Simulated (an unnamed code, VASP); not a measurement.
# Ga: VASP beside the unnamed code

```
Ga
1.0
     2.26150   -3.83050    0.00000
     2.26150    3.83050    0.00000
     0.00000    0.00000    4.52400
Ga
4
Direct
  0.84510 0.15490 0.08100
  0.65490 0.34510 0.58100
  0.15490 0.84510 0.91900
  0.34510 0.65490 0.41900
```

Alike in both runs: task relaxation of cell and atoms; functional RPBE; k mesh 8 × 8 × 7; occupations fermi-dirac, width 0.1 eV; no spin polarisation.

```csv
,VASP,unnamed code
version,VASP 6.6.1,unnamed code
potentials or method,"VASP PAW PBE potentials, release 64 (Ga_d)","plane waves (420 eV) with PAW, scalar-relativistic"
plane-wave cutoff (eV),500,420
valence electrons in the cell,52,52
```

```tsv
	VASP	unnamed code	unnamed code less VASP
relaxed volume (Å³/atom)	21.20	21.17	-0.027
relaxed length of the cell vector where the two differ most in proportion (Å)	4.573	4.571	-0.0024
```

VASP's potentials were made for PBE, not for RPBE.
